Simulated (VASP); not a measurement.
# Hg (Fd-3m) in VASP: relaxation of cell and atoms with RPBE

Aim: the relaxation of cell and atoms of Hg with RPBE.

All numbers are computed with VASP 6.6.1; they aren't measurements. Logs are shortened: lines on timing, memory, paths and dates and some standing lists are left out, and cuts for length are marked.

## (1) The cell of the first run

It takes space group Fd-3m (No. 227, cubic). The conventional cell has a = 6.293 Å, b = 6.293 Å, c = 6.293 Å, α = 90.00°, β = 90.00°, γ = 90.00°. Hg (site symmetry -43m) has 4 Hg at 2.72 Å within 3.6 Å.

## (2) Relaxation of cell and atoms, RPBE

The input, INCAR:

```
SYSTEM = Hg
PREC = Accurate ; ENCUT = 550
EDIFF = 1E-7 ; ISMEAR = -1
SIGMA = 0.1 ; LREAL = .False.
LASPH = .True. ; NELM = 120
ALGO = Normal ; ISIF = 3
LWAVE = .False. ; LCHARG = .False.
GGA = RP ; IBRION = 2
NSW = 80 ; EDIFFG = -0.01
GGA_COMPAT = .False. ; NELMIN = 4
```

The input, KPOINTS:

```
regular mesh
0
Gamma
  9 9 9
  0 0 0
```

The input, POSCAR:

```
Hg
1.0
    0.0000000000      3.1463715427      3.1463715427
    3.1463715427      0.0000000000      3.1463715427
    3.1463715427      3.1463715427      0.0000000000
Hg
2
Direct
    0.1250000000      0.1250000000      0.1250000000
    0.8750000000      0.8750000000      0.8750000000
```

Potentials or basis: VASP PAW PBE potentials, release 64 (Hg_sv_GW).

On the command line:

```
$ cat potpaw_PBE.64/Hg_sv_GW/POTCAR > POTCAR
$ mpirun -np 1 vasp_std > vasp.out
```

OUTCAR:

```text
SYSTEM = Hg
   PREC = Accurate
   ENCUT = 550
   EDIFF = 1E-7
   ISMEAR = -1
   LREAL = .False.
   LASPH = .True.
   NELM = 120
   ISIF = 3
   GGA = RP
   IBRION = 2
   NSW = 80
   EDIFFG = -0.01
   NELMIN = 4

 ion  position               nearest neighbor table
   1  0.125  0.125  0.125-   2 2.72   2 2.72   2 2.72   2 2.72
   2  0.875  0.875  0.875-   1 2.72   1 2.72   1 2.72   1 2.72

  LATTYP: Found a face centered cubic cell.
 ALAT       =     6.2927430854

  Lattice vectors:

 A1 = (   0.0000000000,   3.1463715427,   3.1463715427)
 A2 = (   3.1463715427,   0.0000000000,   3.1463715427)
 A3 = (   3.1463715427,   3.1463715427,   0.0000000000)

Analysis of symmetry for initial positions (statically):
=====================================================================
 Subroutine PRICEL returns:
 Original cell was already a primitive cell.

 Routine SETGRP: Setting up the symmetry group for a
 face centered cubic supercell.

 Subroutine GETGRP returns: Found 48 space group operations
 (whereof 12 operations were pure point group operations)
 out of a pool of 48 trial point group operations.

The static configuration has the point symmetry D_3d.
 The point group associated with its full space group is O_h .

Analysis of symmetry for dynamics (positions and initial velocities):
=====================================================================
 Subroutine PRICEL returns:
 Original cell was already a primitive cell.

 Routine SETGRP: Setting up the symmetry group for a
 face centered cubic supercell.

 Subroutine GETGRP returns: Found 48 space group operations
 (whereof 12 operations were pure point group operations)
 out of a pool of 48 trial point group operations.

The dynamic configuration has the point symmetry D_3d.
 The point group associated with its full space group is O_h .

 Subroutine INISYM returns: Found 48 space group operations
 (whereof 12 operations are pure point group operations),
 and found     1 'primitive' translations

----------------------------------------------------------------------------------------

                                     Primitive cell

  volume of cell :      62.2960

  direct lattice vectors                    reciprocal lattice vectors
     0.000000000  3.146371543  3.146371543    -0.158913209  0.158913209  0.158913209
     3.146371543  0.000000000  3.146371543     0.158913209 -0.158913209  0.158913209
     3.146371543  3.146371543  0.000000000     0.158913209  0.158913209 -0.158913209

  length of vectors
     4.449641308  4.449641308  4.449641308     0.275245753  0.275245753  0.275245753

  position of ions in fractional coordinates (direct lattice)
     0.125000000  0.125000000  0.125000000
     0.875000000  0.875000000  0.875000000

  ion indices of the primitive-cell ions
   primitive index   ion index
                 1           1
                 2           2

----------------------------------------------------------------------------------------

 KPOINTS: regular mesh

Automatic generation of k-mesh.
 Grid dimensions read from file:
 generate k-points for:    9    9    9

 Generating k-lattice:

  Cartesian coordinates                     Fractional coordinates (reciprocal lattice)
    -0.017657023  0.017657023  0.017657023     0.111111111  0.000000000  0.000000000
     0.017657023 -0.017657023  0.017657023     0.000000000  0.111111111  0.000000000
     0.017657023  0.017657023 -0.017657023     0.000000000  0.000000000  0.111111111

  Length of vectors
     0.030582861  0.030582861  0.030582861

  Shift w.r.t. Gamma in fractional coordinates (k-lattice)
     0.000000000  0.000000000  0.000000000

 Subroutine IBZKPT returns following result:
 ===========================================

 Found     35 irreducible k-points:

 Following reciprocal coordinates:
            Coordinates               Weight
  0.000000  0.000000  0.000000      1.000000
  0.111111  0.000000  0.000000      8.000000
  0.222222  0.000000  0.000000      8.000000
  0.333333  0.000000  0.000000      8.000000
  0.444444  0.000000  0.000000      8.000000
  0.111111  0.111111  0.000000      6.000000
[... 16 lines left out ...]
 -0.333333  0.333333  0.000000     12.000000
  0.444444  0.444444  0.000000      6.000000
 [... further k-points ...]
   k-points           NKPTS =     35   k-points in BZ     NKDIM =     35   number of bands    NBANDS=     24
   number of dos      NEDOS =    301   number of ions     NIONS =      2
   total plane-waves  NPLWV =  46656
   dimension x,y,z NGX =    36 NGY =   36 NGZ =   36
   dimension x,y,z NGXF=    72 NGYF=   72 NGZF=   72
   ions per type =               2
   NGX,Y,Z   is equivalent  to a cutoff of  13.45, 13.45, 13.45 a.u.
   NGXF,Y,Z  is equivalent  to a cutoff of  26.90, 26.90, 26.90 a.u.
 SYSTEM =  Hg
   PREC   = accura    normal or accurate (medium, high low for compatibility)
   ISTART =      0    job   : 0-new  1-cont  2-samecut
   ICHARG =      2    charge: 1-file 2-atom 10-const
   ISPIN  =      1    spin polarized calculation?
   LNONCOLLINEAR =      F non collinear calculations
   LSORBIT =      F    spin-orbit coupling
   LASPH  =      T    aspherical Exc in radial PAW
   ENCUT  =  550.0 eV  40.42 Ry    6.36 a.u.   8.51  8.51  8.51*2*pi/ulx,y,z
   NELM   =    120;   NELMIN=  4; NELMDL= -5     # of ELM steps
   EDIFF  = 0.1E-06   stopping-criterion for ELM
   LREAL  =      F    real-space projection
   EDIFFG = -.1E-01   stopping-criterion for IOM
   NSW    =     80    number of steps for IOM
   IBRION =      2    ionic relax: 0-MD 1-quasi-New 2-CG
   NFREE  =      1    steps in history (QN), initial steepest desc. (CG)
   ISIF   =      3    stress and relaxation
   ISYM   =      2    0-nonsym 1-usesym 2-fastsym
   POTIM  = 0.5000    time-step for ionic-motion
   TEBEG  =    0.0;   TEEND  =   0.0 temperature during run
   PSTRESS=    0.0 pullay stress
   NELECT =      40.0000    total number of electrons
   NUPDOWN=      -1.0000    fix difference up-down
   EMIN   =  10.00;   EMAX   =-10.00  energy-range for DOS
   EFERMI =   0.00;   METHOD = LEGACY
   ISMEAR =    -1;   SIGMA  =   0.10  broadening in eV -4-tet -1-fermi 0-gaus
   EFERMI_NEDOS =   21; number of points for ismear=-14 and -15
   IALGO  =     38    algorithm
   IMIX   =      4    mixing-type and parameters
     AMIX     =   0.40;   BMIX     =  1.00
     AMIX_MAG =   1.60;   BMIX_MAG =  1.00
  volume/ion in A,a.u.               =      31.15       210.20
  Fermi-wavevector in a.u.,A,eV,Ry     =   1.412347  2.668949 27.139878  1.994725
  Thomas-Fermi vector in A             =   2.534105
   LORBIT       =      0    0 simple, 1 ext, 2 COOP (PROOUT), +10 PAW based schemes
   GGA     = RP    functional components
   LHFCALC =     F    Hartree Fock is set to
   AEXX    =    0.0000 exact exchange contribution
   IVDW    =     0    specifies the selected vdW correction
   LEPSILON=     F    determine dielectric tensor
   LRPA    =     F    only Hartree local field effects (RPA)
 conjugate gradient relaxation of ions
 non-spin polarized calculation
  energy-cutoff  :      550.00
  volume of cell :       62.30
 maximum number of plane-waves:      1853
 NGX is ok and might be reduce to    36

--------------------------------------- Ionic step        1  -------------------------------------------

 number of electron      39.9999995 magnetization

 Free energy of the ion-electron system (eV)
  ---------------------------------------------------
  ext. energy  EPLUGINS =         0.00000000
  ---------------------------------------------------
  free energy    TOTEN  =         1.06137719 eV

  energy without entropy =        1.09701170  energy(sigma->0) =        1.07919445

------------------------ aborting loop because EDIFF is reached ----------------------------------------

  FORCE on cell =-STRESS in cart. coord.  units (eV):
  Direction    XX          YY          ZZ          XY          YZ          ZX
  --------------------------------------------------------------------------------------
  -------------------------------------------------------------------------------------
  Total        3.7690305      3.7690305      3.7690305     -0.0000000      0.0000000      0.0000000
  in kB       96.9349122     96.9349122     96.9349122     -0.0000000      0.0000000      0.0000000
  external PRESSURE =      96.9349122 kB  Pullay stress =       0.0000000 kB
[... 129 lines left out ...]
  energy  without entropy=        0.5523124014  energy(sigma->0) =        0.54260366

--------------------------------------- Ionic step        5  -------------------------------------------

 number of electron      40.0000010 magnetization

 Free energy of the ion-electron system (eV)
  ---------------------------------------------------
  ext. energy  EPLUGINS =         0.00000000
  ---------------------------------------------------
  free energy    TOTEN  =         0.53238611 eV

  energy without entropy =        0.55012505  energy(sigma->0) =        0.54125558

 E-fermi :   1.9389     XC(G=0):  -7.1094

 val. band max:        1.8164515539   @ k =  -0.1111   0.1111   0.0000
 cond. band min:       1.9802997500   @ k =  -0.3333   0.3333   0.0000
 fundamental gap:      0.1638481961
 Fermi energy:         1.9388978037

 k-point     1 :       0.0000    0.0000    0.0000
  band No.  band energies     occupation
      1    -113.2336      2.00000
      2    -113.2326      2.00000
      3     -61.6289      2.00000
      4     -61.6289      2.00000
      5     -61.6289      2.00000
      6     -61.6109      2.00000
[... 637 lines left out ...]
     23       5.4258      0.00000
     24       5.6894      0.00000

 [... further k-points ...]

------------------------ aborting loop because EDIFF is reached ----------------------------------------

  FORCE on cell =-STRESS in cart. coord.  units (eV):
  Direction    XX          YY          ZZ          XY          YZ          ZX
  --------------------------------------------------------------------------------------
  -------------------------------------------------------------------------------------
  Total        0.0152269      0.0152269      0.0152269      0.0000000     -0.0000000      0.0000000
  in kB        0.2653612      0.2653612      0.2653612      0.0000000     -0.0000000      0.0000000
  external PRESSURE =       0.2653612 kB  Pullay stress =       0.0000000 kB
[... 17 lines left out ...]
  FREE ENERGIE OF THE ION-ELECTRON SYSTEM (eV)
  ---------------------------------------------------
  free  energy   TOTEN  =         0.5323861102 eV

  energy  without entropy=        0.5501250536  energy(sigma->0) =        0.54125558

 reached required accuracy - stopping structural energy minimisation
```

Wall time 7 min (1 thread of AMD EPYC 7R43 (Zen 3), shared host); peak memory 0.2 GiB.

What came out:

```yaml
Free_energy: 0.5324 eV
Relaxed_volume: 45.97 Å³/atom
Relaxed_cell: a = 5.066 Å, b = 5.066 Å, c = 5.066 Å, α = 60.00°, β = 60.00°, γ = 60.00°
Space_group_after_relaxing_to_0.1_Å: Fd-3m (No. 227)
Energy_gained_by_relaxing: 264.5 meV/atom
Ionic_steps: 5
Pressure_after_relaxing: 0.0 GPa
Band_gap_on_the_k_mesh: zero (bands 20 and 21 overlap by 0.93 eV)
```

Step by step:
| step | energy change (eV) | largest force (eV/Å) | pressure (GPa) | volume (Å³) |
| --- | --- | --- | --- | --- |
| 1 | 0.0000 | 0.0000 | 9.69 | 62.30 |
| 2 | -0.5002 | 0.0000 | 1.00 | 80.88 |
| 3 | -0.5155 | 0.0000 | 0.59 | 84.03 |
| 4 | -0.5285 | 0.0000 | 0.09 | 90.57 |
| 5 | -0.5290 | 0.0000 | 0.03 | 91.94 |

Final structure:
```yaml
crystal:
  lattice:
    - [0.00000, 3.58222, 3.58222]
    - [3.58222, 0.00000, 3.58222]
    - [3.58222, 3.58222, 0.00000]
  atoms:
    - { symbol: Hg, position: [0.12500, 0.12500, 0.12500] }
    - { symbol: Hg, position: [0.87500, 0.87500, 0.87500] }
```

Caveat: the volume moved by over 15 % at a fixed basis, so the end points are rough; the PAW data sets were made with another functional, which shifts forces and pressure a little; spin-orbit coupling is left out, which moves the levels of the heavy elements.

The gap in the log of VASP goes by the Fermi energy; the results here count the filled bands.